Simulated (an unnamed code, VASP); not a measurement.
NaHf3: VASP beside the unnamed code

File INCAR:

```
PREC     = Accurate       # precision mode
ENCUT    = 600            # plane-wave cutoff, eV
EDIFF    = 1E-6           # SCF threshold, eV
ISMEAR   = 0              # smearing method
SIGMA    = 0.1            # smearing width, eV
LREAL    = F              # projectors in reciprocal space
LASPH    = T              # aspherical terms in the spheres
NELM     = 80             # most SCF steps
ALGO     = Normal         # electronic algorithm
ISIF     = 3              # what is computed and relaxed
LWAVE    = F              # write WAVECAR
LCHARG   = F              # write CHGCAR
GGA      = PE             # functional
IBRION   = 2              # ionic algorithm
NSW      = 90             # ionic steps
EDIFFG   = -0.04          # ionic threshold
```

Contents of KPOINTS:

```
Automatic mesh
0
Gamma
  4 4 4
```

File POSCAR:

```
NaHf3
1.0
    4.2654928833      0.0000000000      0.0000000000
    0.0000000000      4.2654928833      0.0000000000
    0.0000000000      0.0000000000      4.2654928833
Na Hf
1 3
Direct
    0.0000000000      0.0000000000      0.0000000000
    0.0000000000      0.5000000000      0.5000000000
    0.5000000000      0.0000000000      0.5000000000
    0.5000000000      0.5000000000      0.0000000000
```

Input for the unnamed code:

```yaml
crystal:
  lattice:
    - [4.2654928833, 0.0, 0.0]
    - [0.0, 4.2654928833, 0.0]
    - [0.0, 0.0, 4.2654928833]
  atoms:
    - { symbol: Na, position: [0.0, 0.0, 0.0] }
    - { symbol: Hf, position: [0.0, 0.5, 0.5] }
    - { symbol: Hf, position: [0.5, 0.0, 0.5] }
    - { symbol: Hf, position: [0.5, 0.5, 0.0] }
basis:
  ecutwfc: 420
kpoints:
  mp_grid: { grid: [4, 4, 4] }
hamiltonian:
  xc: pbe
scf:
  occupations: { method: gaussian, width: 0.1 }
  lower_state_search: "off"
output:
  forces: true
  stress: true
  eigenvalues: true
relax:
  adjacent_minimum: "off"
  f_tol: 0.04
  max_steps: 70
  cell: { stress_tol: 0.4 }
```

Alike in both runs: task relaxation of cell and atoms; functional PBE; k mesh 4 × 4 × 4; occupations gaussian, width 0.1 eV; no spin polarisation.

```csv
,VASP,unnamed code
version,VASP 6.6.1,unnamed code
potentials or method,"VASP PAW PBE potentials, release 64 (Na_pv, Hf_pv), cutoff 600 eV","scalar-relativistic, plane waves, PAW"
valence electrons in the cell,37,87
```

```tsv
	VASP	unnamed code	unnamed code less VASP
gap on the k mesh at the Fermi level, each at its own relaxed structure (eV)	none	none	-
relaxed volume (Å³/atom)	22.62	22.62	-0.007
relaxed length of the cell vector where the two differ most in proportion (Å)	4.490	4.489	-0.0004
```

A gap of «none» marks a metal or a gap that the smearing closes. VASP's potentials hold 37 valence electrons a cell and the unnamed code's 87, so a difference there can come from the potentials and not from the codes.

The k mesh is coarse, so the values compare programs but aren't converged. Neither program's run includes spin-orbit coupling. Noted on VASP's run: the volume moved by over 15 %.

How long it took:

|  | VASP | unnamed code |
| --- | --- | --- |
| wall time | not given | 9.9 s |
| run on | 1 core | 1 thread |
| processor | Intel Xeon Platinum 8259CL (Skylake/Cascade Lake) | Arm Neoverse V2 |
| launch command | `mpirun -np 1 vasp_std > vasp.out` | `dft run input.yaml --threads 1 --pin off --max-ram 2560MiB --backend cpu --events-out ev --progress --plain --runs-dir out` |

Each time is that of a single run on a shared host, so it is rough. The unnamed code's time covers its whole relaxation, of 4 steps. The unnamed code was a development build.
